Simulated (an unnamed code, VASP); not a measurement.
**Two plane-wave programs on B**

INCAR

```
SYSTEM = B
PREC = Accurate
ENCUT = 500
EDIFF = 1E-6
ISMEAR = -1
SIGMA = 0.1
LREAL = .False.
LASPH = .True.
NELM = 120
ALGO = Normal
ISIF = 2
LWAVE = .False.
LCHARG = .False.
GGA = PS
NBANDS = 10
GGA_COMPAT = .False.
```

File KPOINTS:

```
Automatic mesh
0
Gamma
  23 23 5
  0 0 0
```

POSCAR

```
B
1.0
    1.7542716879      0.0000000000      0.0000000000
   -0.8771358439      1.5192438468      0.0000000000
    0.0000000000      0.0000000000      7.3548212586
B
2
Direct
    0.3333333333      0.6666666667      0.2500000000
    0.6666666667      0.3333333333      0.7500000000
```

Input for the unnamed code:

```yaml
crystal:
  lattice:
    - [1.7542716879, 0.0, 0.0]
    - [-0.8771358439, 1.5192438468, 0.0]
    - [0.0, 0.0, 7.3548212586]
  atoms:
    - { symbol: B, position: [0.3333333333, 0.6666666667, 0.25] }
    - { symbol: B, position: [0.6666666667, 0.3333333333, 0.75] }
hamiltonian:
  xc: pbesol
  pseudopotentials:
    kind: paw
    paw:
      B: "pseudopotentials/B.paw"
basis:
  ecutwfc: 420
  fft_grid_basis: typed
kpoints:
  mp_grid: { grid: [23, 23, 5], shift: [0, 0, 0] }
magnetization:
  spin_polarized: false
scf:
  occupations: { method: fermi_dirac, width: 0.1 }
  lower_state_search: "off"
output:
  stress: true
```

Alike in both runs: task single point; functional PBEsol; k mesh 23 × 23 × 5; occupations fermi-dirac, width 0.1 eV; no spin polarisation.

|  | VASP | unnamed code |
| --- | --- | --- |
| version | VASP 6.6.1 | unnamed code |
| potentials or method | VASP PAW PBE potentials, release 64 (B) | plane waves (420 eV) with PAW, scalar-relativistic |
| plane-wave cutoff (eV) | 500 | 420 |
| valence electrons in the cell | 6 | 6 |

|  | VASP | unnamed code | unnamed code less VASP |
| --- | --- | --- | --- |
| pressure (GPa) | -13.5 | -13.6 | -0.13 |
| traceless stress, the component that is largest in VASP (GPa) | 12.46 | 12.66 | +0.198 |

VASP's potentials were made for PBE, not for PBEsol, and the unnamed code warns of the same on its side.
